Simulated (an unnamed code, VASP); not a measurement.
Two plane-wave programs on OsClF

```
CELL_PARAMETERS angstrom
3.47529 0.00000 0.00000
-1.73764 3.00969 0.00000
0.00000 0.00000 29.01497
ATOMIC_POSITIONS crystal
Os 0.00000 0.00000 0.31074
F 0.33333 0.66667 0.34582
Cl 0.66667 0.33333 0.27400
```

Alike in both runs: task single point; functional r2SCAN; k mesh 12 × 12 × 1; no spin polarisation.

|  | VASP | unnamed code |
| --- | --- | --- |
| version | VASP 6.6.1 | unnamed code |
| potentials or method | VASP PAW PBE potentials, release 64 (Os, F, Cl) | plane waves, PAW |
| plane-wave cutoff (eV) | 520 | 500 |
| occupations | gaussian, width 0.01 eV | fixed |
| valence electrons in the cell | 22 | 30 |

The unnamed code gave:

```
gap on the k mesh at the Fermi level (eV) : 1.86
rms of the force components (eV/Å)        : 0.002
```

Estimate VASP's values.

gap on the k mesh at the Fermi level (eV): 1.84; rms of the force components (eV/Å): 0.081.

VASP's potentials were made for PBE, not for r2SCAN. Atom by atom the forces differ by 0.082 eV/Å (rms over components). VASP's potentials hold 22 valence electrons a cell and the unnamed code's 30, so a difference there can come from the potentials and not from the codes.

Neither program's run includes spin-orbit coupling.

How long it took:

- unnamed code: 21 s of wall time on 2 threads of an Arm Neoverse V1, started by `dft run input.yaml --threads 2 --pin off --max-ram 2764MiB --backend cpu --events-out ev --progress --plain --runs-dir out`.

Each time is that of a single run on a shared host, so it is rough. A time includes anything else that the run computed. The unnamed code was a development build.
